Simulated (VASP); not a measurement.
## Li2O: single point with PBE

Crystal: Li2O.

```xyz
3
Lattice="-1.4401 1.4408 2.8243 1.4401 -1.4408 2.8243 1.4401 1.4408 -2.8243" Properties=species:S:1:pos:R:3 pbc="T T T"
Li    0.0000    0.0000    3.7439
Li    0.0000    0.0000    1.9047
O     0.0000    0.0000    0.0000
```

The cell was built from a structure type or drawn by symmetry, and may not be a known phase.

```yaml
Program: VASP 6.6.1
Task: single point
Functional: PBE
Potentials_or_basis: VASP PAW PBE potentials, release 64 (Li_sv, O)
Cutoff: 750 eV
k_mesh: 7 × 7 × 7
Occupations: gaussian, width 0.15 eV
Spin: no spin polarisation
```

```json
{"Pressure": "-0.2 GPa", "Largest force": "0.006 eV/Å", "Band gap on the k mesh": "4.74 eV (least direct gap 4.98 eV)"}
```

Forces in eV/Å, atoms in the order of the input:
```
Li   0.000  0.000  0.006
Li   0.000  0.000 -0.006
O    0.000  0.000  0.000
```

Stress tensor (GPa, compression positive):
```
-0.22  0.00  0.00
 0.00 -0.32  0.00
 0.00  0.00 -0.14
```

Levels at points of the mesh, in eV from the valence-band top:
| k point | band 4 | band 5 | band 6 | band 7 | band 8 | band 9 |
| --- | --- | --- | --- | --- | --- | --- |
| (0.00, 0.00, 0.00) | -1.62 | -0.24 | -0.24 | 4.74 | 8.93 | 12.14 |

Run time: 37 s on 1 thread of Intel Xeon 8259CL, with other jobs on the host, peak memory 0.18 GiB.

Caveat: an odd mesh through Γ misses points on the zone boundary, where band edges can lie.
